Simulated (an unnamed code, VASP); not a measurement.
One calculation of TiO2, two programs

File INCAR:

```
SYSTEM = TiO2
ALGO = Normal
DIPOL = 0.5 0.5 0.500
EDIFF = 1E-6
ENCUT = 1000
GGA = PE
GGA_COMPAT = .FALSE.
IDIPOL = 3
ISIF = 2
ISMEAR = 0
IVDW = 12
LASPH = .TRUE.
LCHARG = .FALSE.
LDIPOL = .TRUE.
LREAL = .FALSE.
LWAVE = .FALSE.
NBANDS = 19
NELM = 120
NELMDL = -8
PREC = Accurate
SIGMA = 0.02
```

Contents of KPOINTS:

```
k-points
0
G
  9 9 1
  0 0 0
```

File POSCAR:

```
TiO2
1.0
    2.8780000000      0.0000000000      0.0000000000
   -1.4390000000      2.4924211121      0.0000000000
    0.0000000000      0.0000000000     32.0000000000
Ti O
1 2
Direct
    0.0000000000      0.0000000000      0.5000000000
    0.3333333333      0.6666666667      0.5315937500
    0.6666666667      0.3333333333      0.4684062500
```

Input for the unnamed code:

```yaml
crystal:
  lattice:
    - [2.878, 0.0, 0.0]
    - [-1.439, 2.4924211121, 0.0]
    - [0.0, 0.0, 32.0]
  atoms:
    - { symbol: Ti, position: [0.0, 0.0, 0.5] }
    - { symbol: O, position: [0.3333333333, 0.6666666667, 0.53159375] }
    - { symbol: O, position: [0.6666666667, 0.3333333333, 0.46840625] }
  periodic: [true, true, false]
basis:
  ecutwfc: 420
kpoints:
  mp_grid: { grid: [9, 9, 1] }
hamiltonian:
  xc: pbe
  pseudopotentials: { kind: paw, paw: { folder: soft_1 } }
  dispersion: d3bj
scf:
  occupations: { method: gaussian, width: 0.02 }
output:
  forces: true
  stress: true
  eigenvalues: true
```

Alike in both runs: task single point; functional PBE; dispersion D3(BJ); k mesh 9 × 9 × 1; occupations gaussian, width 0.02 eV; no spin polarisation.

|  | VASP | unnamed code |
| --- | --- | --- |
| version | VASP 6.6.1 | unnamed code |
| potentials or method | VASP PAW PBE potentials, release 64 (Ti_sv, O_h) | scalar-relativistic, plane waves, PAW |
| plane-wave cutoff (eV) | 1000 | 420 |
| valence electrons in the cell | 24 | 24 |

VASP gave:

| Item | Value |
| --- | --- |
| gap on the k mesh at the Fermi level (eV) | 3.02 |
| least direct gap on the mesh (eV) | 3.02 |
| rms of the force components (eV/Å) | 0.027 |

Q: Estimate the unnamed code's values.

A: gap on the k mesh at the Fermi level (eV): 3.03; least direct gap on the mesh (eV): 3.03; rms of the force components (eV/Å): 0.004.

Atom by atom the forces differ by 0.031 eV/Å (rms over components).

Run times:

- unnamed code: 2.1 s of wall time on 1 thread of an Intel Xeon 6975P-C (Granite Rapids), started by `dft run input.yaml --threads 1 --pin off --max-ram 3072MiB --backend cpu --events-out ev --progress --plain --runs-dir out`.

Each run was timed once on a shared host, so it is rough. A time includes anything else that the run computed. The unnamed code was a development build.
